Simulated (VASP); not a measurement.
Here is a VASP 6.6.1 calculation.

File POSCAR:

```
Y
1.0
    0.0000000000      2.5504100475      2.5504100475
    2.5504100475      0.0000000000      2.5504100475
    2.5504100475      2.5504100475      0.0000000000
Y
1
Direct
    0.0000000000      0.0000000000      0.0000000000
```

Contents of INCAR.step1:

```
SYSTEM = Y
  ALGO = Normal
  EDIFF = 1E-4
  ENCUT = 520
  GGA = PE
  ISMEAR = -1
  ISPIN = 2
  LASPH = .True.
  LCHARG = .False.
  LMAXMIX = 4
  LREAL = .False.
  LWAVE = .True.
  MAGMOM = 1
  NBANDS = 16
  NELM = 150
  PREC = Accurate
  SIGMA = 0.05
```

Contents of INCAR.step2:

```
SYSTEM = Y
  ALGO = Normal
  EDIFF = 1E-6
  ENCUT = 520
  ISIF = 2
  ISMEAR = -1
  ISPIN = 2
  ISTART = 1
  LASPH = .True.
  LCHARG = .False.
  LMAXMIX = 4
  LMIXTAU = .True.
  LORBIT = 11
  LREAL = .False.
  LWAVE = .False.
  MAGMOM = 1
  METAGGA = R2SCAN
  NBANDS = 16
  NELM = 150
  PREC = Accurate
  SIGMA = 0.05
```

KPOINTS

```
k-points
0
Gamma
  17 17 17
  0 0 0
```

Potentials or basis: VASP PAW PBE potentials, release 64 (Y_sv).

The run is started by

```console
$ cat potpaw_PBE.64/Y_sv/POTCAR > POTCAR
$ cp INCAR.step1 INCAR
$ mpirun -np 1 vasp_std > vasp.out
$ cp INCAR.step2 INCAR
$ mpirun -np 1 vasp_std > vasp.out
```

Question: What does it give for the pressure?

Answer: 0.1 GPa.

Question: Predict the net moment.

Answer: 0.00 μB per cell.

Caveat: the PAW data sets were made with another functional, which shifts forces and pressure a little.

Run time: the r2SCAN single point behind this took 5.6 min on one MPI rank of Intel Xeon 6975P-C (Granite Rapids). The host was shared with other jobs, which can slow a run.
